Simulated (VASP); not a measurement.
# BAs in VASP: a series of runs

Runs on BAs. Level: PBE. Tasks: single point, relaxation of cell and atoms.

Program: VASP 6.6.1. These are calculated values, not measurements. Logs are shortened: lines on timing, memory, paths and dates and some standing lists are left out, and cuts for length are marked.

### Step 1. The cell of the first run

Symmetry: F-43m, No. 216, cubic system. The conventional cell has a = 4.809 Å, b = 4.809 Å, c = 4.809 Å, α = 90.00°, β = 90.00°, γ = 90.00°. Within 2.8 Å of B (site symmetry -43m) lie 4 As at 2.08 Å. Within 2.8 Å of As (site symmetry -43m) lie 4 B at 2.08 Å.

### Step 2. Single point, PBE

Input file INCAR:

```
ALGO = Normal ; EDIFF = 1E-7
ENCUT = 520 ; GGA = PE
ISIF = 2 ; ISMEAR = 0
LASPH = T ; LCHARG = F
LREAL = F ; LWAVE = F
NBANDS = 11 ; NELM = 80
PREC = Accurate ; SIGMA = 0.02
```

Input file KPOINTS:

```
k-points
0
Gamma
  10 10 10
```

Input file POSCAR:

```
BAs
1.0
    0.0000000000      2.4046893507      2.4046893507
    2.4046893507      0.0000000000      2.4046893507
    2.4046893507      2.4046893507      0.0000000000
B As
1 1
Direct
    0.2500000000      0.2500000000      0.2500000000
    0.5000000000      0.5000000000      0.5000000000
```

Potentials or basis: VASP PAW PBE potentials, release 64 (B, As).

Launch:

```console
$ cat potpaw_PBE.64/B/POTCAR potpaw_PBE.64/As/POTCAR > POTCAR
$ mpirun -np 1 vasp_std > vasp.out
```

OUTCAR:

```text
EDIFF = 1E-7
   ENCUT = 520
   GGA = PE
   ISIF = 2
   ISMEAR = 0
   LASPH = T
   LREAL = F
   NELM = 80
   PREC = Accurate

 ion  position               nearest neighbor table
   1  0.250  0.250  0.250-   2 2.08   2 2.08   2 2.08   2 2.08
   2  0.500  0.500  0.500-   1 2.08   1 2.08   1 2.08   1 2.08

  LATTYP: Found a face centered cubic cell.
 ALAT       =     4.8093787014

  Lattice vectors:

 A1 = (   0.0000000000,   2.4046893507,   2.4046893507)
 A2 = (   2.4046893507,   0.0000000000,   2.4046893507)
 A3 = (   2.4046893507,   2.4046893507,   0.0000000000)

Analysis of symmetry for initial positions (statically):
=====================================================================
 Subroutine PRICEL returns:
 Original cell was already a primitive cell.

 Routine SETGRP: Setting up the symmetry group for a
 face centered cubic supercell.

 Subroutine GETGRP returns: Found 24 space group operations
 (whereof 24 operations were pure point group operations)
 out of a pool of 48 trial point group operations.

The static configuration has the point symmetry T_d .

Analysis of symmetry for dynamics (positions and initial velocities):
=====================================================================
 Subroutine PRICEL returns:
 Original cell was already a primitive cell.

 Routine SETGRP: Setting up the symmetry group for a
 face centered cubic supercell.

 Subroutine GETGRP returns: Found 24 space group operations
 (whereof 24 operations were pure point group operations)
 out of a pool of 48 trial point group operations.

The dynamic configuration has the point symmetry T_d .

 Subroutine INISYM returns: Found 24 space group operations
 (whereof 24 operations are pure point group operations),
 and found     1 'primitive' translations

----------------------------------------------------------------------------------------

                                     Primitive cell

  volume of cell :      27.8104

  direct lattice vectors                    reciprocal lattice vectors
     0.000000000  2.404689351  2.404689351    -0.207927065  0.207927065  0.207927065
     2.404689351  0.000000000  2.404689351     0.207927065 -0.207927065  0.207927065
     2.404689351  2.404689351  0.000000000     0.207927065  0.207927065 -0.207927065

  length of vectors
     3.400744293  3.400744293  3.400744293     0.360140242  0.360140242  0.360140242

  position of ions in fractional coordinates (direct lattice)
     0.250000000  0.250000000  0.250000000
     0.500000000  0.500000000  0.500000000
[... 80 lines left out ...]
   NSW    =      0    number of steps for IOM
   IBRION =     -1    ionic relax: 0-MD 1-quasi-New 2-CG
   NFREE  =      0    steps in history (QN), initial steepest desc. (CG)
   ISIF   =      2    stress and relaxation
   ISYM   =      2    0-nonsym 1-usesym 2-fastsym
   POTIM  = 0.5000    time-step for ionic-motion
   TEBEG  =    0.0;   TEEND  =   0.0 temperature during run
   PSTRESS=    0.0 pullay stress
   NELECT =       8.0000    total number of electrons
   NUPDOWN=      -1.0000    fix difference up-down
   EMIN   =  10.00;   EMAX   =-10.00  energy-range for DOS
   EFERMI =   0.00;   METHOD = LEGACY
   ISMEAR =     0;   SIGMA  =   0.02  broadening in eV -4-tet -1-fermi 0-gaus
   EFERMI_NEDOS =   21; number of points for ismear=-14 and -15
   IALGO  =     38    algorithm
   IMIX   =      4    mixing-type and parameters
     AMIX     =   0.40;   BMIX     =  1.00
     AMIX_MAG =   1.60;   BMIX_MAG =  1.00
  volume/ion in A,a.u.               =      13.91        93.84
  Fermi-wavevector in a.u.,A,eV,Ry     =   1.080693  2.042214 15.890221  1.167898
  Thomas-Fermi vector in A             =   2.216691
   LORBIT       =      0    0 simple, 1 ext, 2 COOP (PROOUT), +10 PAW based schemes
   GGA     = PE    functional components
   LHFCALC =     F    Hartree Fock is set to
   AEXX    =    0.0000 exact exchange contribution
   IVDW    =     0    specifies the selected vdW correction
   LEPSILON=     F    determine dielectric tensor
   LRPA    =     F    only Hartree local field effects (RPA)
 non-spin polarized calculation
 Gauss-broadening in eV      SIGMA  =   0.02
  energy-cutoff  :      520.00
  volume of cell :       27.81
 maximum number of plane-waves:       763
 NGX is ok and might be reduce to    28
   NGX = 13   NGY = 13   NGZ = 13

 number of electron       8.0000000 magnetization

 Free energy of the ion-electron system (eV)
  ---------------------------------------------------
  ext. energy  EPLUGINS =         0.00000000
  ---------------------------------------------------
  free energy    TOTEN  =       -11.41343514 eV

  energy without entropy =      -11.41343514  energy(sigma->0) =      -11.41343514

 E-fermi :   6.0332     XC(G=0): -10.4967

 val. band max:        5.9044277886   @ k =   0.0000   0.0000   0.0000
 cond. band min:       7.1006846019   @ k =   0.4000   0.4000   0.0000
 fundamental gap:      1.1962568132
 Fermi energy:         6.0331655687

 k-point     1 :       0.0000    0.0000    0.0000
  band No.  band energies     occupation
      1      -9.3134      2.00000
      2       5.9044      2.00000
      3       5.9044      2.00000
      4       5.9044      2.00000
      5       9.1558      0.00000
      6       9.1558      0.00000
      7       9.1558      0.00000
      8      10.3349      0.00000
      9      15.3901      0.00000
     10      18.7735      0.00000
     11      18.7735      0.00000
[... 309 lines left out ...]
 k-point    24 :       0.4000    0.3000    0.0000
  band No.  band energies     occupation
      1      -6.7246      2.00000
      2      -0.4993      2.00000
      3       2.0117      2.00000
      4       2.4912      2.00000
      5       7.6111      0.00000
      6       9.2925      0.00000
      7      14.5967      0.00000
      8      14.8403      0.00000
      9      17.7818      0.00000
     10      21.4642      0.00000
     11      21.6446      0.00000

 [... further k-points ...]
[... 5 lines left out ...]
  --------------------------------------------------------------------------------------
  -------------------------------------------------------------------------------------
  Total        0.1025133      0.1025133      0.1025133      0.0000000      0.0000000      0.0000000
  in kB        5.9058679      5.9058679      5.9058679      0.0000000      0.0000000      0.0000000
  external PRESSURE =       5.9058679 kB  Pullay stress =       0.0000000 kB

 VOLUME and BASIS-vectors are now :
 -----------------------------------------------------------------------------
  energy-cutoff  :      520.00
  volume of cell :       27.81
      direct lattice vectors                 reciprocal lattice vectors
     0.000000000  2.404689351  2.404689351    -0.207927065  0.207927065  0.207927065
     2.404689351  0.000000000  2.404689351     0.207927065 -0.207927065  0.207927065
     2.404689351  2.404689351  0.000000000     0.207927065  0.207927065 -0.207927065

 POSITION                                       TOTAL-FORCE (eV/Angst)
 -----------------------------------------------------------------------------------
      1.20234      1.20234      1.20234         0.000000     -0.000000     -0.000000
      2.40469      2.40469      2.40469        -0.000000      0.000000      0.000000
 -----------------------------------------------------------------------------------
    total drift:                               -0.000000     -0.000000     -0.000000

  FREE ENERGIE OF THE ION-ELECTRON SYSTEM (eV)
  ---------------------------------------------------
  free  energy   TOTEN  =       -11.4134351424 eV

  energy  without entropy=      -11.4134351424  energy(sigma->0) =      -11.41343514
```

OSZICAR:

```text
N       E                     dE             d eps       ncg     rms          rms(c)
DAV:   1     0.142411225319E+02    0.14241E+02   -0.38157E+03  1034   0.628E+02
DAV:   2    -0.112704129860E+02   -0.25512E+02   -0.24539E+02  1393   0.108E+02
DAV:   3    -0.120119741749E+02   -0.74156E+00   -0.74014E+00  1276   0.172E+01
DAV:   4    -0.120140821332E+02   -0.21080E-02   -0.21079E-02  1138   0.104E+00
DAV:   5    -0.120140855145E+02   -0.33813E-05   -0.33813E-05  1249   0.450E-02    0.479E+00
DAV:   6    -0.114741889305E+02    0.53990E+00   -0.15226E+00  1106   0.496E+00    0.233E+00
DAV:   7    -0.114194718965E+02    0.54717E-01   -0.17847E-01  1202   0.208E+00    0.968E-01
DAV:   8    -0.114129707922E+02    0.65011E-02   -0.19767E-02  1163   0.795E-01    0.962E-02
DAV:   9    -0.114132715657E+02   -0.30077E-03   -0.77649E-04  1172   0.159E-01    0.565E-02
DAV:  10    -0.114134287357E+02   -0.15717E-03   -0.19308E-04  1081   0.845E-02    0.120E-02
DAV:  11    -0.114134348752E+02   -0.61394E-05   -0.56156E-06  1281   0.158E-02    0.101E-02
DAV:  12    -0.114134350967E+02   -0.22159E-06   -0.27935E-06  1100   0.910E-03    0.352E-03
DAV:  13    -0.114134351424E+02   -0.45649E-07   -0.83911E-08  1016   0.189E-03
   1 F= -.11413435E+02 E0= -.11413435E+02  d E =-.342934E-22
```

Wall time 18 s (1 thread of AMD EPYC 7R13 (Zen 3), shared host); peak memory 0.13 GiB.

What came out:

```yaml
Free_energy: -11.4134 eV
Pressure: 0.6 GPa
Band_gap_on_the_k_mesh: 1.20 eV, indirect (least direct gap 3.25 eV)
```

A k mesh can miss the band edges.

### Step 3. Single point, PBE

Input file INCAR:

```
ALGO     = Normal         # electronic algorithm
EDIFF    = 1E-6           # SCF threshold, eV
ENCUT    = 520            # plane-wave cutoff, eV
GGA      = PE             # functional
ISIF     = 2              # what is computed and relaxed
ISMEAR   = 0              # smearing method
LASPH    = True           # aspherical terms in the spheres
LCHARG   = True           # write CHGCAR
LELF     = True           # ELF
LREAL    = False          # projectors in reciprocal space
LVHAR    = True         
LWAVE    = False          # write WAVECAR
NBANDS   = 16             # bands
NELM     = 100            # most SCF steps
PREC     = Accurate       # precision mode
SIGMA    = 0.1            # smearing width, eV
```

Input file KPOINTS:

```
k-points
0
Gamma
  6 6 6
```

Input file POSCAR:

```
BAs
1.0
    0.0000000000     -2.4046893507     -2.4046893507
   -2.4046893507      0.0000000000     -2.4046893507
    2.4046893507      2.4046893507     -4.8093787014
B As
2 2
Direct
    0.6250000000      0.6250000000      0.1250000000
    0.1250000000      0.1250000000      0.6250000000
    0.2500000000      0.2500000000      0.2500000000
    0.7500000000      0.7500000000      0.7500000000
```

Potentials or basis: VASP PAW PBE potentials, release 64 (B, As).

Launch:

```console
$ cat potpaw_PBE.64/B/POTCAR potpaw_PBE.64/As/POTCAR > POTCAR
$ mpirun -np 1 vasp_std > vasp.out
```

Wall time 36 s (1 thread of AMD EPYC 7R13 (Zen 3), shared host); peak memory 0.16 GiB.

The run converged, but its numbers aren't listed here, since they failed a check.

Caveat: the result breaks the symmetry of the cell.

### Step 4. Relaxation of cell and atoms, PBE

Input file INCAR:

```
SYSTEM = BAs
  PREC = Accurate
  ENCUT = 600
  EDIFF = 1E-6
  ISMEAR = 0
  SIGMA = 0.02
  LREAL = .FALSE.
  LASPH = .TRUE.
  NELM = 100
  ALGO = Normal
  ISIF = 3
  LWAVE = .FALSE.
  LCHARG = .FALSE.
  GGA = PE
  IBRION = 2
  NSW = 100
  EDIFFG = -0.01
```

Input file KPOINTS:

```
Automatic mesh
0
G
  10 10 10
  0 0 0
```

Input file POSCAR:

```
BAs
1.0
    0.0000000000      2.4046893507      2.4046893507
    2.4046893507      0.0000000000      2.4046893507
    2.4046893507      2.4046893507      0.0000000000
B As
1 1
Direct
    0.2500000000      0.2500000000      0.2500000000
    0.5000000000      0.5000000000      0.5000000000
```

Launch:

```console
$ cat potpaw_PBE.64/B/POTCAR potpaw_PBE.64/As/POTCAR > POTCAR
$ mpirun -np 1 vasp_std > vasp.out
```

Run time: 23 s. Hardware: 1 thread of AMD EPYC 7R13 (Zen 3), shared host; peak memory 0.14 GiB.

The run converged. Its results:

* Free energy: -11.4145 eV
* Relaxed volume: 13.97 Å³/atom
* Relaxed cell: a = 3.406 Å, b = 3.406 Å, c = 3.406 Å, α = 60.00°, β = 60.00°, γ = 60.00°
* Space group after relaxing (to 0.05 Å): F-43m (No. 216)
* Energy gained by relaxing: 0.1 meV/atom
* Ionic steps: 3
* Pressure after relaxing: 0.0 GPa
* Band gap on the k mesh: 1.20 eV, indirect (least direct gap 3.25 eV)

Step by step:
```
step  energy change (eV)  largest force (eV/Å)  pressure (GPa)  volume (Å³)
   1              0.0000                0.0000            0.58        27.81
   2             -0.0001                0.0000           -0.38        28.01
   3             -0.0002                0.0000            0.00        27.93
```

Final structure:
```
CELL_PARAMETERS angstrom
0.00000 2.40815 2.40815
2.40815 0.00000 2.40815
2.40815 2.40815 0.00000
ATOMIC_POSITIONS crystal
B 0.25000 0.25000 0.25000
As 0.50000 0.50000 0.50000
```

Levels at points of the mesh, in eV from the valence-band top:
```
           k point  band 1  band 2  band 3  band 4  band 5  band 6  band 7  band 8
(0.00, 0.00, 0.00)  -15.18    0.00    0.00    0.00    3.25    3.25    3.25    4.38
(0.50, 0.00, 0.00)  -12.40   -8.61   -1.78   -1.78    2.55    4.75    4.75    8.82
(0.50, 0.50, 0.00)  -11.12   -8.39   -3.98   -3.98    1.46    1.46   11.13   11.13
```

A k mesh can miss the band edges.

### Step 5. Single point, PBE

Input file INCAR:

```
ALGO = Normal ; EDIFF = 1E-6
ENCUT = 520 ; GGA = PE
ISIF = 2 ; ISMEAR = 0
LASPH = T ; LCHARG = F
LREAL = F ; LWAVE = F
NBANDS = 16 ; NELM = 80
PREC = Accurate ; SIGMA = 0.1
```

Input file KPOINTS:

```
k-points
0
Gamma
  6 6 6
```

Input file POSCAR:

```
BAs
1.0
   -0.0003078887     -2.4057098003     -2.4055584946
   -2.4060485096     -0.0001262728     -2.4057349708
    2.4026645349      2.4028724751     -4.8077556164
B As
2 2
Direct
    0.6249793155      0.6249489934      0.1250693771
    0.1249567617      0.1249901112      0.6250733266
    0.2500403460      0.2500144438      0.2499270887
    0.7500235766      0.7500464515      0.7499302076
```

Launch:

```console
$ cat potpaw_PBE.64/B/POTCAR potpaw_PBE.64/As/POTCAR > POTCAR
$ mpirun -np 1 vasp_std > vasp.out
```

Wall time 1.7 min (1 thread of AMD EPYC 7R13 (Zen 3), shared host); peak memory 0.21 GiB.

The run converged. Its results:

```
Free energy            : -22.8087 eV
Pressure               : 0.6 GPa
Band gap on the k mesh : 1.28 eV
```

Levels at points of the mesh, in eV from the valence-band top:
| k point | band 5 | band 6 | band 7 | band 8 | band 9 | band 10 | band 11 | band 12 |
| --- | --- | --- | --- | --- | --- | --- | --- | --- |
| (0.00, 0.00, 0.00) | -1.80 | -0.01 | -0.01 | 0.00 | 2.55 | 3.24 | 3.24 | 3.25 |
| (0.50, 0.00, 0.00) | -4.65 | -4.65 | -3.12 | -3.12 | 2.37 | 2.37 | 5.78 | 5.78 |
| (0.00, 0.50, 0.00) | -4.65 | -4.65 | -3.12 | -3.12 | 2.38 | 2.38 | 5.78 | 5.78 |
| (0.50, 0.50, 0.00) | -4.01 | -4.00 | -1.80 | -1.79 | 1.44 | 1.45 | 2.57 | 4.75 |
| (0.00, 0.00, 0.50) | -1.14 | -1.14 | -1.14 | -1.14 | 2.94 | 2.94 | 4.59 | 4.59 |
| (0.50, 0.00, 0.50) | -4.01 | -4.00 | -1.80 | -1.79 | 1.44 | 1.46 | 2.57 | 4.75 |
| (0.00, 0.50, 0.50) | -4.01 | -4.00 | -1.80 | -1.79 | 1.44 | 1.46 | 2.57 | 4.75 |
| (0.50, 0.50, 0.50) | -4.65 | -4.65 | -3.12 | -3.12 | 2.38 | 2.38 | 5.78 | 5.78 |

A k mesh can miss the band edges. A hybrid or GW would open this gap; PBE tends to underestimate it.

### Step 6. Summary

```csv
task,cell,k mesh,cutoff (eV),smearing,gap on the mesh (eV),pressure (GPa)
single point,"a = 3.401 Å, angles 60.0°, 2 atoms",10 × 10 × 10,520,gaussian 0.02 eV,1.20,0.6
relaxation of cell and atoms,"relaxed from a = 3.401 Å, angles 60.0°, 2 atoms",10 × 10 × 10,600,gaussian 0.02 eV,1.20,0.0
single point,"a = 3.402, b = 3.402, c = 5.887 Å, angles 73.2, 73.2, 60.0°, 4 atoms",6 × 6 × 6,520,gaussian 0.1 eV,1.28,0.6
```

Alike in all rows: level PBE; potentials or basis VASP PAW PBE potentials, release 64 (B, As); no spin polarisation.

Total energies depend on the potentials used, so only differences within one code and one set of settings carry meaning.
